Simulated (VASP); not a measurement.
# BN (P6_3/mmc) in VASP: a series of runs

BN is run at these levels: LDA; tasks: single point.

All numbers are computed with VASP 6.6.1; they aren't measurements. Logs are shortened: lines on timing, memory, paths and dates and some standing lists are left out, and cuts for length are marked.

### 1 The cell of the first run

Symmetry: P6_3/mmc, No. 194, hexagonal system. The conventional cell has a = 2.489 Å, b = 2.489 Å, c = 6.493 Å, α = 90.00°, β = 90.00°, γ = 120.00°. B (site symmetry -6m2) has 3 N at 1.44 Å within 1.9 Å. Within 1.9 Å of N (site symmetry -6m2) lie 3 B at 1.44 Å.

### 2 Single point, LDA

Contents of INCAR:

```
ALGO = Normal ; EDIFF = 1E-6
ENCUT = 600 ; GGA = CA
GGA_COMPAT = False ; ISIF = 2
ISMEAR = 0 ; LASPH = True
LCHARG = False ; LREAL = False
LWAVE = False ; NBANDS = 16
NELM = 120 ; PREC = Accurate
SIGMA = 0.02
```

Contents of KPOINTS:

```
k-points
0
Gamma
  12 12 4
```

Contents of POSCAR:

```
BN
1.0
    2.4889496140      0.0000000000      0.0000000000
   -1.2444748070      2.1554935944      0.0000000000
    0.0000000000      0.0000000000      6.4930494206
B N
2 2
Direct
    0.3333333333      0.6666666667      0.2500000000
    0.6666666667      0.3333333333      0.7500000000
    0.3333333333      0.6666666667      0.7500000000
    0.6666666667      0.3333333333      0.2500000000
```

Potentials or basis: VASP PAW LDA potentials, release 64 (B, N).

Started as:

```console
cat potpaw_LDA.64/B/POTCAR potpaw_LDA.64/N/POTCAR > POTCAR
mpirun -np 1 vasp_std > vasp.out
```

OUTCAR:

```text
EDIFF = 1E-6
   ENCUT = 600
   GGA = CA
   ISIF = 2
   ISMEAR = 0
   LASPH = True
   LREAL = False
   NELM = 120
   PREC = Accurate

 ion  position               nearest neighbor table
   1  0.333  0.667  0.250-   4 1.44   4 1.44   4 1.44
   2  0.667  0.333  0.750-   3 1.44   3 1.44   3 1.44
   3  0.333  0.667  0.750-   2 1.44   2 1.44   2 1.44
   4  0.667  0.333  0.250-   1 1.44   1 1.44   1 1.44

  LATTYP: Found a hexagonal cell.
 ALAT       =     2.4889496140
 C/A-ratio  =     2.6087508498

  Lattice vectors:

 A1 = (   2.4889496140,   0.0000000000,   0.0000000000)
 A2 = (  -1.2444748070,   2.1554935944,   0.0000000000)
 A3 = (   0.0000000000,   0.0000000000,   6.4930494206)

Analysis of symmetry for initial positions (statically):
=====================================================================
 Subroutine PRICEL returns:
 Original cell was already a primitive cell.

 Routine SETGRP: Setting up the symmetry group for a
 hexagonal supercell.

 Subroutine GETGRP returns: Found 24 space group operations
 (whereof 12 operations were pure point group operations)
 out of a pool of 24 trial point group operations.

The static configuration has the point symmetry D_3d.
 The point group associated with its full space group is D_6h.

Analysis of symmetry for dynamics (positions and initial velocities):
=====================================================================
 Subroutine PRICEL returns:
 Original cell was already a primitive cell.

 Routine SETGRP: Setting up the symmetry group for a
 hexagonal supercell.

 Subroutine GETGRP returns: Found 24 space group operations
 (whereof 12 operations were pure point group operations)
 out of a pool of 24 trial point group operations.

The dynamic configuration has the point symmetry D_3d.
 The point group associated with its full space group is D_6h.

 Subroutine INISYM returns: Found 24 space group operations
 (whereof 12 operations are pure point group operations),
 and found     1 'primitive' translations

----------------------------------------------------------------------------------------

                                     Primitive cell

  volume of cell :      34.8347

  direct lattice vectors                    reciprocal lattice vectors
     2.488949614  0.000000000  0.000000000     0.401775912  0.231965431  0.000000000
    -1.244474807  2.155493594  0.000000000     0.000000000  0.463930861  0.000000000
     0.000000000  0.000000000  6.493049421     0.000000000  0.000000000  0.154010841

  length of vectors
     2.488949614  2.488949614  6.493049421     0.463930861  0.463930861  0.154010841

  position of ions in fractional coordinates (direct lattice)
     0.333333333  0.666666667  0.250000000
     0.666666667  0.333333333  0.750000000
     0.333333333  0.666666667  0.750000000
     0.666666667  0.333333333  0.250000000

  ion indices of the primitive-cell ions
   primitive index   ion index
                 1           1
                 2           2
                 3           3
                 4           4

----------------------------------------------------------------------------------------

 KPOINTS: k-points

Automatic generation of k-mesh.
 Grid dimensions read from file:
 generate k-points for:   12   12    4

 Generating k-lattice:

  Cartesian coordinates                     Fractional coordinates (reciprocal lattice)
     0.033481326  0.019330453  0.000000000     0.083333333 -0.000000000  0.000000000
     0.000000000  0.038660905  0.000000000     0.000000000  0.083333333  0.000000000
     0.000000000  0.000000000  0.038502710     0.000000000  0.000000000  0.250000000

  Length of vectors
     0.038660905  0.038660905  0.038502710

  Shift w.r.t. Gamma in fractional coordinates (k-lattice)
     0.000000000  0.000000000  0.000000000

 Subroutine IBZKPT returns following result:
 ===========================================

 Found     57 irreducible k-points:

 Following reciprocal coordinates:
            Coordinates               Weight
  0.000000  0.000000  0.000000      1.000000
  0.083333  0.000000  0.000000      6.000000
  0.166667  0.000000  0.000000      6.000000
  0.250000  0.000000  0.000000      6.000000
  0.333333  0.000000  0.000000      6.000000
  0.416667  0.000000  0.000000      6.000000
[... 16 lines left out ...]
  0.250000  0.000000  0.250000     12.000000
  0.333333  0.000000  0.250000     12.000000
 [... further k-points ...]
   k-points           NKPTS =     57   k-points in BZ     NKDIM =     57   number of bands    NBANDS=     16
   number of dos      NEDOS =    301   number of ions     NIONS =      4
   total plane-waves  NPLWV =  21600
   dimension x,y,z NGX =    20 NGY =   20 NGZ =   54
   dimension x,y,z NGXF=    40 NGYF=   40 NGZF=  108
   ions per type =               2   2
   NGX,Y,Z   is equivalent  to a cutoff of  13.36, 13.36, 13.83 a.u.
   NGXF,Y,Z  is equivalent  to a cutoff of  26.72, 26.72, 27.65 a.u.
 SYSTEM =  unknown system
   PREC   = accura    normal or accurate (medium, high low for compatibility)
   ISTART =      0    job   : 0-new  1-cont  2-samecut
   ICHARG =      2    charge: 1-file 2-atom 10-const
   ISPIN  =      1    spin polarized calculation?
   LNONCOLLINEAR =      F non collinear calculations
   LSORBIT =      F    spin-orbit coupling
   LASPH  =      T    aspherical Exc in radial PAW
   ENCUT  =  600.0 eV  44.10 Ry    6.64 a.u.   4.97  4.97 12.97*2*pi/ulx,y,z
   NELM   =    120;   NELMIN=  2; NELMDL= -5     # of ELM steps
   EDIFF  = 0.1E-05   stopping-criterion for ELM
   LREAL  =      F    real-space projection
   EDIFFG = 0.1E-04   stopping-criterion for IOM
   NSW    =      0    number of steps for IOM
   IBRION =     -1    ionic relax: 0-MD 1-quasi-New 2-CG
   NFREE  =      0    steps in history (QN), initial steepest desc. (CG)
   ISIF   =      2    stress and relaxation
   ISYM   =      2    0-nonsym 1-usesym 2-fastsym
   POTIM  = 0.5000    time-step for ionic-motion
   TEBEG  =    0.0;   TEEND  =   0.0 temperature during run
   PSTRESS=    0.0 pullay stress
   NELECT =      16.0000    total number of electrons
   NUPDOWN=      -1.0000    fix difference up-down
   EMIN   =  10.00;   EMAX   =-10.00  energy-range for DOS
   EFERMI =   0.00;   METHOD = LEGACY
   ISMEAR =     0;   SIGMA  =   0.02  broadening in eV -4-tet -1-fermi 0-gaus
   EFERMI_NEDOS =   21; number of points for ismear=-14 and -15
   IALGO  =     38    algorithm
   IMIX   =      4    mixing-type and parameters
     AMIX     =   0.40;   BMIX     =  1.00
     AMIX_MAG =   1.60;   BMIX_MAG =  1.00
  volume/ion in A,a.u.               =       8.71        58.77
  Fermi-wavevector in a.u.,A,eV,Ry     =   1.263119  2.386949 21.707686  1.595470
  Thomas-Fermi vector in A             =   2.396492
   LORBIT       =      0    0 simple, 1 ext, 2 COOP (PROOUT), +10 PAW based schemes
   GGA     = CA    functional components
   LHFCALC =     F    Hartree Fock is set to
   AEXX    =    0.0000 exact exchange contribution
   IVDW    =     0    specifies the selected vdW correction
   LEPSILON=     F    determine dielectric tensor
   LRPA    =     F    only Hartree local field effects (RPA)
 non-spin polarized calculation
 Gauss-broadening in eV      SIGMA  =   0.02
  energy-cutoff  :      600.00
  volume of cell :       34.83
 maximum number of plane-waves:      1191
 NGX is ok and might be reduce to    20

 number of electron      16.0000001 magnetization

 Free energy of the ion-electron system (eV)
  ---------------------------------------------------
  ext. energy  EPLUGINS =         0.00000000
  ---------------------------------------------------
  free energy    TOTEN  =       -38.58523381 eV

  energy without entropy =      -38.58523381  energy(sigma->0) =      -38.58523381

 E-fermi :   2.6019     XC(G=0): -10.6990

 val. band max:        2.4321185037   @ k =   0.3333   0.2500   0.0000
 cond. band min:       6.4838090841   @ k =   0.5000   0.0000   0.0000
 fundamental gap:      4.0516905803
 Fermi energy:         2.6018568289

 k-point     1 :       0.0000    0.0000    0.0000
  band No.  band energies     occupation
      1     -15.3095      2.00000
      2     -14.9397      2.00000
      3      -4.1114      2.00000
      4      -1.6638      2.00000
      5       1.0921      2.00000
      6       1.0921      2.00000
[... 8 lines left out ...]
     15      15.1662      0.00000
     16      15.4966      0.00000

 k-point     2 :       0.0833    0.0000    0.0000
  band No.  band energies     occupation
      1     -15.1712      2.00000
      2     -14.8071      2.00000
      3      -3.9203      2.00000
      4      -1.4939      2.00000
      5       0.5394      2.00000
      6       0.5817      2.00000
[... 8 lines left out ...]
     15      14.9772      0.00000
     16      15.5976      0.00000

 k-point     3 :       0.1667    0.0000    0.0000
  band No.  band energies     occupation
      1     -14.7633      2.00000
      2     -14.4164      2.00000
      3      -3.3537      2.00000
      4      -0.9946      2.00000
      5      -0.8706      2.00000
      6      -0.8179      2.00000
[... 8 lines left out ...]
     15      16.3584      0.00000
     16      16.6351      0.00000

 k-point     4 :       0.2500    0.0000    0.0000
  band No.  band energies     occupation
      1     -14.1109      2.00000
      2     -13.7946      2.00000
      3      -2.6740      2.00000
      4      -2.5952      2.00000
      5      -2.4352      2.00000
      6      -0.5714      2.00000
[... 8 lines left out ...]
     15      17.8465      0.00000
     16      18.5197      0.00000
[... 324 lines left out ...]
 k-point    22 :       0.1667    0.0000    0.2500
  band No.  band energies     occupation
      1     -14.7156      2.00000
      2     -14.4706      2.00000
      3      -3.0715      2.00000
      4      -1.4490      2.00000
      5      -0.8562      2.00000
      6      -0.7987      2.00000
[... 8 lines left out ...]
     15      16.2393      0.00000
     16      16.3372      0.00000

 k-point    23 :       0.2500    0.0000    0.2500
  band No.  band energies     occupation
      1     -14.0671      2.00000
      2     -13.8437      2.00000
      3      -2.6905      2.00000
      4      -2.6162      2.00000
      5      -2.1307      2.00000
      6      -0.5920      2.00000
[... 8 lines left out ...]
     15      18.5376      0.00000
     16      18.6333      0.00000

 k-point    24 :       0.3333    0.0000    0.2500
  band No.  band energies     occupation
      1     -13.2405      2.00000
      2     -13.0520      2.00000
      3      -4.4718      2.00000
      4      -4.3979      2.00000
      5      -1.2012      2.00000
      6      -1.1479      2.00000
[... 8 lines left out ...]
     15      19.2364      0.00000
     16      21.0890      0.00000

 [... further k-points ...]

------------------------ aborting loop because EDIFF is reached ----------------------------------------

  FORCE on cell =-STRESS in cart. coord.  units (eV):
  Direction    XX          YY          ZZ          XY          YZ          ZX
  --------------------------------------------------------------------------------------
  -------------------------------------------------------------------------------------
  Total        0.1214199      0.1214199     -0.0586863     -0.0000000      0.0000000      0.0000000
  in kB        5.5845612      5.5845612     -2.6992060     -0.0000000      0.0000000      0.0000000
  external PRESSURE =       2.8233055 kB  Pullay stress =       0.0000000 kB

 VOLUME and BASIS-vectors are now :
 -----------------------------------------------------------------------------
  energy-cutoff  :      600.00
  volume of cell :       34.83
      direct lattice vectors                 reciprocal lattice vectors
     2.488949614  0.000000000  0.000000000     0.401775912  0.231965431  0.000000000
    -1.244474807  2.155493594  0.000000000     0.000000000  0.463930861  0.000000000
     0.000000000  0.000000000  6.493049421     0.000000000  0.000000000  0.154010841

 POSITION                                       TOTAL-FORCE (eV/Angst)
 -----------------------------------------------------------------------------------
     -0.00000      1.43700      1.62326        -0.000000      0.000000      0.000000
      1.24447      0.71850      4.86979        -0.000000     -0.000000      0.000000
     -0.00000      1.43700      4.86979         0.000000      0.000000      0.000000
      1.24447      0.71850      1.62326         0.000000     -0.000000      0.000000
 -----------------------------------------------------------------------------------
    total drift:                                0.000000     -0.000000      0.000000

  FREE ENERGIE OF THE ION-ELECTRON SYSTEM (eV)
  ---------------------------------------------------
  free  energy   TOTEN  =       -38.5852338146 eV

  energy  without entropy=      -38.5852338146  energy(sigma->0) =      -38.58523381
```

Wall time 30 s (1 thread of Intel Xeon (Emerald Rapids), shared host); peak memory 0.15 GiB.

Results:

- Free energy: -38.5852 eV
- Pressure: 0.3 GPa
- Band gap on the k mesh: 4.05 eV (least direct gap 4.47 eV)

Levels at points of the mesh, in eV from the valence-band top:
| k point | band 5 | band 6 | band 7 | band 8 | band 9 | band 10 | band 11 | band 12 |
| --- | --- | --- | --- | --- | --- | --- | --- | --- |
| (0.00, 0.00, 0.00) | -1.34 | -1.34 | -1.29 | -1.29 | 5.08 | 10.36 | 11.55 | 11.55 |
| (0.50, 0.00, 0.00) | -4.21 | -4.13 | -1.59 | -0.42 | 4.05 | 5.65 | 9.64 | 10.10 |
| (0.00, 0.00, 0.50) | -1.32 | -1.32 | -1.32 | -1.32 | 7.64 | 7.64 | 11.62 | 11.62 |
| (0.50, 0.00, 0.50) | -4.17 | -4.17 | -0.98 | -0.98 | 4.57 | 4.57 | 10.09 | 10.09 |

### 3 Single point, LDA (9.49 Å³/atom)

This run uses another cell than the first one, of 9.49 Å³/atom.

Contents of INCAR:

```
ALGO     = Normal         # electronic algorithm
EDIFF    = 1E-6           # SCF threshold, eV
ENCUT    = 600            # plane-wave cutoff, eV
GGA_COMPAT= False        
ISIF     = 2              # what is computed and relaxed
ISMEAR   = 0              # smearing method
LASPH    = True           # aspherical terms in the spheres
LCHARG   = False          # write CHGCAR
LREAL    = False          # projectors in reciprocal space
LWAVE    = False          # write WAVECAR
NBANDS   = 16             # bands
NELM     = 120            # most SCF steps
PREC     = Accurate       # precision mode
SIGMA    = 0.02           # smearing width, eV
```

KPOINTS is that of step 2.

Contents of POSCAR:

```
BN
1.0
    2.4917535061      0.0000000000      0.0000000000
   -1.2458767531      2.1579218362      0.0000000000
    0.0000000000      0.0000000000      7.0615048236
B N
2 2
Direct
    0.3333333333      0.6666666667      0.2500000000
    0.6666666667      0.3333333333      0.7500000000
    0.3333333333      0.6666666667      0.7500000000
    0.6666666667      0.3333333333      0.2500000000
```

Potentials or basis: VASP PAW LDA potentials, release 64 (B, N).

Started as:

```console
cat potpaw_LDA.64/B/POTCAR potpaw_LDA.64/N/POTCAR > POTCAR
mpirun -np 1 vasp_std > vasp.out
```

Wall time 31 s (1 thread of Intel Xeon 8481C, shared host); peak memory 0.16 GiB.

The run converged. Its results:

```yaml
Free_energy: -38.5695 eV
Pressure: -1.1 GPa
Band_gap_on_the_k_mesh: 4.19 eV (least direct gap 4.55 eV)
```

Stress tensor (GPa, compression positive):
```
-0.81  0.00  0.00
 0.00 -0.81  0.00
 0.00  0.00 -1.58
```

Levels at points of the mesh, in eV from the valence-band top:
```tsv
k point	band 4	band 5	band 6	band 7	band 8	band 9	band 10	band 11	band 12	band 13
(0.00, 0.00, 0.00)	-4.53	-1.33	-1.33	-1.31	-1.31	4.56	9.28	11.57	11.57	11.64
(0.50, 0.00, 0.00)	-8.88	-4.18	-4.14	-1.32	-0.58	4.19	5.31	9.55	10.13	12.08
(0.00, 0.00, 0.50)	-5.43	-1.32	-1.32	-1.32	-1.32	6.65	6.65	11.61	11.61	11.61
(0.50, 0.00, 0.50)	-8.90	-4.16	-4.16	-0.95	-0.95	4.60	4.60	10.00	10.00	12.94
```

A k mesh can miss the band edges.
